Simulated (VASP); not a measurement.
# ZrC in VASP: a series of runs

ZrC is run at these levels: PBE; tasks: relaxation of cell and atoms, single point.

Everything below comes from runs of VASP 6.6.1. Logs are shortened: lines on timing, memory, paths and dates and some standing lists are left out, and cuts for length are marked.

## 1. The cell of the first run

The structure is cubic, space group Pm-3m (No. 221). The conventional cell has a = 2.910 Å, b = 2.910 Å, c = 2.910 Å, α = 90.00°, β = 90.00°, γ = 90.00°. Zr (site symmetry m-3m) has 8 C at 2.52 Å and 6 Zr at 2.91 Å within 3.3 Å. Within 3.3 Å of C (site symmetry m-3m) lie 8 Zr at 2.52 Å and 6 C at 2.91 Å.

The cell was generated, and may not be a known phase.

## 2. Relaxation of cell and atoms, PBE

The input, INCAR:

```
ALGO = Normal
EDIFF = 1E-7
EDIFFG = -0.08
ENCUT = 600
GGA = PE
GGA_COMPAT = False
IBRION = 2
ISIF = 3
ISMEAR = 0
LASPH = True
LCHARG = False
LREAL = False
LWAVE = False
NELM = 120
NELMIN = 4
NSW = 36
PREC = Accurate
SIGMA = 0.2
```

The input, KPOINTS:

```
k-points
0
Gamma
  7 7 7
```

The input, POSCAR:

```
ZrC
1.0
    2.9102232100      0.0000000000      0.0000000000
    0.0000000000      2.9102232100      0.0000000000
    0.0000000000      0.0000000000      2.9102232100
Zr C
1 1
Direct
    0.5000000000      0.5000000000      0.5000000000
    0.0000000000      0.0000000000      0.0000000000
```

Potentials or basis: VASP PAW PBE potentials, release 64 (Zr_sv, C).

Started as:

```bash
cat potpaw_PBE.64/Zr_sv/POTCAR potpaw_PBE.64/C/POTCAR > POTCAR
mpirun -np 1 vasp_std > vasp.out
```

OUTCAR:

```text
EDIFF = 1E-7
   EDIFFG = -0.08
   ENCUT = 600
   GGA = PE
   IBRION = 2
   ISIF = 3
   ISMEAR = 0
   LASPH = True
   LREAL = False
   NELM = 120
   NELMIN = 4
   NSW = 36
   PREC = Accurate

 ion  position               nearest neighbor table
   1  0.500  0.500  0.500-   2 2.52   2 2.52   2 2.52   2 2.52   2 2.52   2 2.52   2 2.52   2 2.52

   2  0.000  0.000  0.000-   1 2.52   1 2.52   1 2.52   1 2.52   1 2.52   1 2.52   1 2.52   1 2.52

  LATTYP: Found a simple cubic cell.
 ALAT       =     2.9102232100

  Lattice vectors:

 A1 = (   2.9102232100,   0.0000000000,   0.0000000000)
 A2 = (   0.0000000000,   2.9102232100,   0.0000000000)
 A3 = (   0.0000000000,   0.0000000000,   2.9102232100)

Analysis of symmetry for initial positions (statically):
=====================================================================
 Subroutine PRICEL returns:
 Original cell was already a primitive cell.

 Routine SETGRP: Setting up the symmetry group for a
 simple cubic supercell.

 Subroutine GETGRP returns: Found 48 space group operations
 (whereof 48 operations were pure point group operations)
 out of a pool of 48 trial point group operations.

The static configuration has the point symmetry O_h .

Analysis of symmetry for dynamics (positions and initial velocities):
=====================================================================
 Subroutine PRICEL returns:
 Original cell was already a primitive cell.

 Routine SETGRP: Setting up the symmetry group for a
 simple cubic supercell.

 Subroutine GETGRP returns: Found 48 space group operations
 (whereof 48 operations were pure point group operations)
 out of a pool of 48 trial point group operations.

The dynamic configuration has the point symmetry O_h .

 Subroutine INISYM returns: Found 48 space group operations
 (whereof 48 operations are pure point group operations),
 and found     1 'primitive' translations

----------------------------------------------------------------------------------------

                                     Primitive cell

  volume of cell :      24.6478

  direct lattice vectors                    reciprocal lattice vectors
     2.910223210  0.000000000  0.000000000     0.343616255  0.000000000  0.000000000
     0.000000000  2.910223210  0.000000000     0.000000000  0.343616255  0.000000000
     0.000000000  0.000000000  2.910223210     0.000000000  0.000000000  0.343616255

  length of vectors
     2.910223210  2.910223210  2.910223210     0.343616255  0.343616255  0.343616255

  position of ions in fractional coordinates (direct lattice)
     0.500000000  0.500000000  0.500000000
[... 70 lines left out ...]
   LASPH  =      T    aspherical Exc in radial PAW
   ENCUT  =  600.0 eV  44.10 Ry    6.64 a.u.   5.81  5.81  5.81*2*pi/ulx,y,z
   NELM   =    120;   NELMIN=  4; NELMDL= -5     # of ELM steps
   EDIFF  = 0.1E-06   stopping-criterion for ELM
   LREAL  =      F    real-space projection
   EDIFFG = -.8E-01   stopping-criterion for IOM
   NSW    =     36    number of steps for IOM
   IBRION =      2    ionic relax: 0-MD 1-quasi-New 2-CG
   NFREE  =      1    steps in history (QN), initial steepest desc. (CG)
   ISIF   =      3    stress and relaxation
   ISYM   =      2    0-nonsym 1-usesym 2-fastsym
   POTIM  = 0.5000    time-step for ionic-motion
   TEBEG  =    0.0;   TEEND  =   0.0 temperature during run
   PSTRESS=    0.0 pullay stress
   NELECT =      16.0000    total number of electrons
   NUPDOWN=      -1.0000    fix difference up-down
   EMIN   =  10.00;   EMAX   =-10.00  energy-range for DOS
   EFERMI =   0.00;   METHOD = LEGACY
   ISMEAR =     0;   SIGMA  =   0.20  broadening in eV -4-tet -1-fermi 0-gaus
   EFERMI_NEDOS =   21; number of points for ismear=-14 and -15
   IALGO  =     38    algorithm
   IMIX   =      4    mixing-type and parameters
     AMIX     =   0.40;   BMIX     =  1.00
     AMIX_MAG =   1.60;   BMIX_MAG =  1.00
  volume/ion in A,a.u.               =      12.32        83.17
  Fermi-wavevector in a.u.,A,eV,Ry     =   1.417496  2.678679 27.338119  2.009295
  Thomas-Fermi vector in A             =   2.538720
   LORBIT       =      0    0 simple, 1 ext, 2 COOP (PROOUT), +10 PAW based schemes
   GGA     = PE    functional components
   LHFCALC =     F    Hartree Fock is set to
   AEXX    =    0.0000 exact exchange contribution
   IVDW    =     0    specifies the selected vdW correction
   LEPSILON=     F    determine dielectric tensor
   LRPA    =     F    only Hartree local field effects (RPA)
 conjugate gradient relaxation of ions
 non-spin polarized calculation
 Gauss-broadening in eV      SIGMA  =   0.20
  energy-cutoff  :      600.00
  volume of cell :       24.65
 maximum number of plane-waves:       830
 NGX is ok and might be reduce to    24

--------------------------------------- Ionic step        1  -------------------------------------------

 number of electron      16.0000000 magnetization

 Free energy of the ion-electron system (eV)
  ---------------------------------------------------
  ext. energy  EPLUGINS =         0.00000000
  ---------------------------------------------------
  free energy    TOTEN  =       -16.99930851 eV

  energy without entropy =      -16.93922719  energy(sigma->0) =      -16.96926785

------------------------ aborting loop because EDIFF is reached ----------------------------------------

  FORCE on cell =-STRESS in cart. coord.  units (eV):
  Direction    XX          YY          ZZ          XY          YZ          ZX
  --------------------------------------------------------------------------------------
  -------------------------------------------------------------------------------------
  Total        0.4061523      0.4061523      0.4061523      0.0000000     -0.0000000     -0.0000000
  in kB       26.4010156     26.4010156     26.4010156      0.0000000     -0.0000000     -0.0000000
  external PRESSURE =      26.4010156 kB  Pullay stress =       0.0000000 kB
[... 59 lines left out ...]
--------------------------------------- Ionic step        3  -------------------------------------------

 number of electron      16.0000000 magnetization

 Free energy of the ion-electron system (eV)
  ---------------------------------------------------
  ext. energy  EPLUGINS =         0.00000000
  ---------------------------------------------------
  free energy    TOTEN  =       -17.00203242 eV

  energy without entropy =      -16.94157831  energy(sigma->0) =      -16.97180536

 E-fermi :  10.4177     XC(G=0): -12.4245

 val. band max:       10.3507956692   @ k =   0.4286   0.4286   0.1429
 cond. band min:      10.4324514676   @ k =   0.2857   0.2857   0.0000
 fundamental gap:      0.0816557984
 Fermi energy:        10.4177028384

 k-point     1 :       0.0000    0.0000    0.0000
  band No.  band energies     occupation
      1     -38.2243      2.00000
      2     -15.6943      2.00000
      3     -15.6943      2.00000
      4     -15.6943      2.00000
      5      -1.4094      2.00000
      6       8.4730      2.00000
      7       8.4730      2.00000
      8      11.5732      0.00000
      9      11.5732      0.00000
     10      11.5732      0.00000
     11      15.6264      0.00000
     12      15.6264      0.00000
[... 312 lines left out ...]
  FREE ENERGIE OF THE ION-ELECTRON SYSTEM (eV)
  ---------------------------------------------------
  free  energy   TOTEN  =       -17.0020324176 eV

  energy  without entropy=      -16.9415783087  energy(sigma->0) =      -16.97180536

 reached required accuracy - stopping structural energy minimisation
```

OSZICAR:

```text
N       E                     dE             d eps       ncg     rms          rms(c)
DAV:   1     0.121782296116E+03    0.12178E+03   -0.97328E+03   480   0.152E+03
DAV:   2    -0.123768157053E+02   -0.13416E+03   -0.12770E+03   576   0.355E+02
DAV:   3    -0.204963071074E+02   -0.81195E+01   -0.79440E+01   844   0.762E+01
[... 33 lines left out ...]
DAV:   5    -0.170017036889E+02   -0.33547E-03   -0.24505E-04   604   0.154E-01    0.116E-01
DAV:   6    -0.170020292116E+02   -0.32552E-03   -0.68313E-04   712   0.156E-01    0.174E-02
DAV:   7    -0.170020276142E+02    0.15974E-05   -0.19186E-05   532   0.327E-02    0.155E-02
DAV:   8    -0.170020324275E+02   -0.48133E-05   -0.33369E-06   604   0.207E-02    0.157E-03
DAV:   9    -0.170020324176E+02    0.98864E-08   -0.76344E-08   268   0.323E-03
   3 F= -.17002032E+02 E0= -.16971805E+02  d E =-.272391E-02
```

Run time: 21 s. Hardware: 1 thread of Intel Xeon 8481C, shared host; peak memory 0.14 GiB.

What came out:

```yaml
Free_energy: -17.0020 eV
Relaxed_volume: 12.49 Å³/atom
Relaxed_cell: a = 2.923 Å, b = 2.923 Å, c = 2.923 Å, α = 90.00°, β = 90.00°, γ = 90.00°
Space_group_after_relaxing_to_0.1_Å: Pm-3m (No. 221)
Energy_gained_by_relaxing: 1.4 meV/atom
Ionic_steps: 3
Pressure_after_relaxing: 0.0 GPa
Band_gap_on_the_k_mesh: zero (bands 8 and 9 overlap by 2.11 eV)
```

Step by step:
| step | energy change (eV) | largest force (eV/Å) | pressure (GPa) | volume (Å³) |
| --- | --- | --- | --- | --- |
| 1 | 0.0000 | 0.0000 | 2.64 | 24.65 |
| 2 | 0.0009 | 0.0000 | -2.90 | 25.38 |
| 3 | -0.0027 | 0.0000 | 0.00 | 24.98 |

Final structure:
```
CELL_PARAMETERS angstrom
2.92337 0.00000 0.00000
0.00000 2.92337 0.00000
0.00000 0.00000 2.92337
ATOMIC_POSITIONS crystal
Zr 0.50000 0.50000 0.50000
C 0.00000 0.00000 0.00000
```

Levels at points of the mesh, in eV from the Fermi level:
```csv
k point,band 4,band 5,band 6,band 7,band 8,band 9,band 10,band 11,band 12
"(0.00, 0.00, 0.00)",-26.11,-11.83,-1.94,-1.94,1.16,1.16,1.16,5.21,5.21
```

## 3. Single point, PBE

This run uses another cell than the first one, of 12.44 Å³/atom.

The input, INCAR:

```
SYSTEM = ZrC
PREC     = Accurate       ! precision mode
ENCUT    = 600            ! plane-wave cutoff, eV
EDIFF    = 1E-6           ! SCF threshold, eV
ISMEAR   = 0              ! smearing method
SIGMA    = 0.2            ! smearing width, eV
LREAL    = .False.        ! projectors in reciprocal space
LASPH    = .True.         ! aspherical terms in the spheres
NELM     = 120            ! most SCF steps
ALGO     = Normal         ! electronic algorithm
ISIF     = 2              ! what is computed and relaxed
LWAVE    = .False.        ! write WAVECAR
LCHARG   = .True.         ! write CHGCAR
GGA      = PE             ! functional
LELF     = .True.         ! ELF
LVHAR    = .True.       
NBANDS   = 15             ! bands
GGA_COMPAT= .False.
```

The input, KPOINTS:

```
Automatic mesh
0
Gamma
  7 7 6
  0 0 0
```

The input, POSCAR:

```
ZrC
1.0
    2.8610572439      0.0000000000      0.0000000000
    0.0000000000      2.8610572439      0.0000000000
    0.0000000000      0.0000000000      3.0393490021
Zr C
1 1
Direct
    0.0000000000      0.0000000000      0.0000000000
    0.5000000000      0.5000000000      0.5000000000
```

Potentials or basis: VASP PAW PBE potentials, release 64 (Zr_sv, C).

Started as:

```bash
cat potpaw_PBE.64/Zr_sv/POTCAR potpaw_PBE.64/C/POTCAR > POTCAR
mpirun -np 1 vasp_std > vasp.out
```

Run time: 7.7 s. Hardware: 1 thread of Intel Xeon 8481C, shared host; peak memory 0.15 GiB.

The run converged. Its results:

- Free energy: -17.0197 eV
- Pressure: 0.5 GPa
- Band gap on the k mesh: zero (bands 8 and 9 overlap by 1.45 eV)

Stress tensor (GPa, compression positive):
```
 0.79  0.00  0.00
 0.00  0.79  0.00
 0.00  0.00 -0.07
```

Levels at points of the mesh, in eV from the Fermi level:
| k point | band 6 | band 7 | band 8 | band 9 | band 10 | band 11 |
| --- | --- | --- | --- | --- | --- | --- |
| (0.00, 0.00, 0.00) | -2.02 | -2.00 | 0.56 | 1.36 | 1.36 | 5.03 |
| (0.00, 0.00, 0.50) | -5.73 | -1.21 | -0.81 | -0.81 | 5.15 | 5.97 |

## 4. Relaxation of cell and atoms, PBE

This run uses another cell than the first one, of 16.24 Å³/atom.

The input, INCAR:

```
  PREC = Accurate
  ENCUT = 600
  EDIFF = 1E-7
  ISMEAR = 0
  SIGMA = 0.2
  LREAL = F
  LASPH = T
  NELM = 120
  ALGO = Normal
  ISIF = 3
  LWAVE = F
  LCHARG = F
  GGA = PE
  IBRION = 2
  NSW = 36
  EDIFFG = -0.08
  GGA_COMPAT = F
  NELMIN = 4
```

The input, KPOINTS:

```
regular mesh
0
Gamma
  6 6 6
```

The input, POSCAR:

```
ZrC
1.0
    3.1903670900      0.0000000000      0.0000000000
    0.0000000000      3.1903670900      0.0000000000
    0.0000000000      0.0000000000      3.1903670900
Zr C
1 1
Direct
    0.0000000000      0.0000000000      0.0000000000
    0.5000000000      0.5000000000      0.5000000000
```

Potentials or basis: VASP PAW PBE potentials, release 64 (Zr_sv, C).

Started as:

```bash
cat potpaw_PBE.64/Zr_sv/POTCAR potpaw_PBE.64/C/POTCAR > POTCAR
mpirun -np 1 vasp_std > vasp.out
```

OUTCAR:

```text
PREC = Accurate
   ENCUT = 600
   EDIFF = 1E-7
   ISMEAR = 0
   LREAL = F
   LASPH = T
   NELM = 120
   ISIF = 3
   GGA = PE
   IBRION = 2
   NSW = 36
   EDIFFG = -0.08
   NELMIN = 4

 ion  position               nearest neighbor table
   1  0.000  0.000  0.000-   2 2.76   2 2.76   2 2.76   2 2.76   2 2.76   2 2.76   2 2.76   2 2.76

   2  0.500  0.500  0.500-   1 2.76   1 2.76   1 2.76   1 2.76   1 2.76   1 2.76   1 2.76   1 2.76

  LATTYP: Found a simple cubic cell.
 ALAT       =     3.1903670900

  Lattice vectors:

 A1 = (   3.1903670900,   0.0000000000,   0.0000000000)
 A2 = (   0.0000000000,   3.1903670900,   0.0000000000)
 A3 = (   0.0000000000,   0.0000000000,   3.1903670900)

Analysis of symmetry for initial positions (statically):
[... 183 lines left out ...]
      3     -19.5383      2.00000
      4     -19.5383      2.00000
      5      -3.1893      2.00000
      6       6.1442      2.00000
      7       6.1442      2.00000
      8       8.3760      0.00000
      9       8.3760      0.00000
     10       8.3760      0.00000
     11      11.2506      0.00000
     12      11.2506      0.00000
[... 390 lines left out ...]
--------------------------------------- Ionic step        4  -------------------------------------------

 number of electron      16.0000000 magnetization

 Free energy of the ion-electron system (eV)
  ---------------------------------------------------
  ext. energy  EPLUGINS =         0.00000000
  ---------------------------------------------------
  free energy    TOTEN  =       -17.02684217 eV

  energy without entropy =      -16.98853690  energy(sigma->0) =      -17.00768953

 E-fermi :  10.4467     XC(G=0): -12.4204

 val. band max:       10.4293747778   @ k =   0.5000   0.3333   0.1667
 cond. band min:      10.4892283462   @ k =   0.5000   0.1667   0.1667
 fundamental gap:      0.0598535684
 Fermi energy:        10.4466832399

 k-point     1 :       0.0000    0.0000    0.0000
  band No.  band energies     occupation
      1     -38.2366      2.00000
      2     -15.7077      2.00000
      3     -15.7077      2.00000
      4     -15.7077      2.00000
      5      -1.4238      2.00000
      6       8.4648      2.00000
      7       8.4648      2.00000
      8      11.5505      0.00000
      9      11.5505      0.00000
     10      11.5505      0.00000
     11      15.6107      0.00000
     12      15.6107      0.00000
[... 312 lines left out ...]
  FREE ENERGIE OF THE ION-ELECTRON SYSTEM (eV)
  ---------------------------------------------------
  free  energy   TOTEN  =       -17.0268421695 eV

  energy  without entropy=      -16.9885368954  energy(sigma->0) =      -17.00768953

 reached required accuracy - stopping structural energy minimisation
```

CONTCAR:

```text
ZrC
   1.00000000000000
     2.9243448278856961    0.0000000000000000    0.0000000000000000
    -0.0000000000000000    2.9243448278856961   -0.0000000000000000
     0.0000000000000000   -0.0000000000000000    2.9243448278856961
  Zr              C
     1     1
Direct
     0.0000000000000000    0.0000000000000000    0.0000000000000000
     0.5000000000000000    0.5000000000000000    0.5000000000000000

  0.00000000E+00  0.00000000E+00  0.00000000E+00
  0.00000000E+00  0.00000000E+00  0.00000000E+00
```

Run time: 24 s. Hardware: 1 thread of Intel Xeon 8481C, shared host; peak memory 0.17 GiB.

What came out:

| Property | Result |
| --- | --- |
| Free energy | -17.0268 eV |
| Relaxed volume | 12.50 Å³/atom |
| Relaxed cell | a = 2.924 Å, b = 2.924 Å, c = 2.924 Å, α = 90.00°, β = 90.00°, γ = 90.00° |
| Space group after relaxing (to 0.1 Å) | Pm-3m (No. 221) |
| Energy gained by relaxing | 429.2 meV/atom |
| Ionic steps | 4 |
| Pressure after relaxing | -0.3 GPa |
| Band gap on the k mesh | zero (bands 8 and 9 overlap by 2.03 eV) |

The path:
| step | energy change (eV) | largest force (eV/Å) | pressure (GPa) | volume (Å³) |
| --- | --- | --- | --- | --- |
| 1 | 0.0000 | 0.0000 | -29.21 | 32.47 |
| 2 | -0.1790 | 0.0000 | 56.91 | 20.45 |
| 3 | -0.8576 | 0.0000 | -1.48 | 25.16 |
| 4 | -0.8585 | 0.0000 | -0.32 | 25.01 |

Final structure:
```yaml
crystal:
  lattice:
    - [2.92434, 0.00000, 0.00000]
    - [0.00000, 2.92434, 0.00000]
    - [0.00000, 0.00000, 2.92434]
  atoms:
    - { symbol: Zr, position: [0.00000, 0.00000, 0.00000] }
    - { symbol: C, position: [0.50000, 0.50000, 0.50000] }
```

Levels at points of the mesh, in eV from the Fermi level:
| k point | band 5 | band 6 | band 7 | band 8 | band 9 | band 10 | band 11 | band 12 |
| --- | --- | --- | --- | --- | --- | --- | --- | --- |
| (0.00, 0.00, 0.00) | -11.87 | -1.98 | -1.98 | 1.10 | 1.10 | 1.10 | 5.16 | 5.16 |
| (0.50, 0.00, 0.00) | -9.14 | -5.70 | -1.11 | -1.11 | -0.92 | 5.63 | 5.98 | 7.51 |
| (0.50, 0.50, 0.00) | -9.95 | -2.27 | -2.27 | -0.67 | 1.82 | 2.59 | 2.59 | 4.12 |
| (0.50, 0.50, 0.50) | -7.36 | -5.35 | -5.35 | -5.35 | 7.60 | 7.60 | 8.54 | 8.54 |

Caveat: the volume moved by over 15 % at a fixed basis, so the end points are rough.

## 5. The runs side by side

```csv
task,cell,k mesh,gap on the mesh (eV),pressure (GPa),relaxed volume (Å³/atom)
relaxation of cell and atoms,"relaxed from a = 2.910 Å, 2 atoms",7 × 7 × 7,none,0.0,12.49
single point,"a = 2.861, b = 2.861, c = 3.039 Å, 2 atoms",7 × 7 × 6,none,0.5,-
relaxation of cell and atoms,"relaxed from a = 3.190 Å, 2 atoms",6 × 6 × 6,none,-0.3,12.50
```

Alike in all rows: level PBE; potentials or basis VASP PAW PBE potentials, release 64 (Zr_sv, C); no spin polarisation; cutoff (eV) 600; smearing gaussian 0.2 eV.

Caveats: the volume moved by over 15 % at a fixed basis, so the end points are rough (at least some runs).

Absolute energies hang on the potentials; compare differences alone.

The gap in the log of VASP goes by the Fermi energy; the results here count the filled bands.